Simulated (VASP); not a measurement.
A run of VASP 6.6.1:

INCAR

```
PREC = Accurate
ENCUT = 520
EDIFF = 1E-6
ISMEAR = 0
SIGMA = 0.02
LREAL = Auto
LASPH = T
NELM = 100
ALGO = Normal
ISIF = 2
LWAVE = F
LCHARG = T
GGA = PE
LELF = T
LVHAR = T
NBANDS = 81
```

File KPOINTS:

```
regular mesh
0
Gamma
  6 6 6
```

File POSCAR:

```
MgZn7O8
1.0
    3.2810752281      0.0001091775      5.2805017132
    3.2810752281     -0.0001091775     -5.2805017132
   -3.2810752281      5.6828069957      0.0001185096
Mg Zn O
1 7 8
Direct
    0.1665478503      0.1669114437      0.3334592940
    0.1683146762      0.1688395074      0.8341783101
    0.6667309646      0.6647626611      0.3314936257
    0.6653388027      0.6658636339      0.8341783101
    0.0863453889      0.5839524062      0.1666168947
    0.5826644885      0.0802715058      0.1666168947
    0.0843030875      0.5835940997      0.6678971872
    0.5837487522      0.0817645754      0.6655133276
    0.3552190628      0.9782150440      0.3334341067
    0.8581187281      0.4748489622      0.3329676903
    0.3572788001      0.9768387083      0.8334595744
    0.8566208661      0.4761807743      0.8334595744
    0.2737682164      0.3917600965      0.1678504038
    0.2728494434      0.3918975137      0.6647469572
    0.7760903073      0.8940821874      0.1678504038
    0.7740605648      0.8922168804      0.6662774451
```

Potentials or basis: VASP PAW PBE potentials, release 64 (Mg, Zn, O).

Run with:

```console
$ cat potpaw_PBE.64/Mg/POTCAR potpaw_PBE.64/Zn/POTCAR potpaw_PBE.64/O/POTCAR > POTCAR
$ mpirun -np 1 vasp_std > vasp.out
```

Hardware: 1 thread of Intel(R) Xeon(R) 6975P-C (Granite Rapids), on a shared host.

Problem. Estimate the wall time of this run.

Solution. Run time: 15 min on 1 thread of Intel(R) Xeon(R) 6975P-C (Granite Rapids), on a shared host, peak memory 0.77 GiB. Counts: scf iterations 18, k points 68.
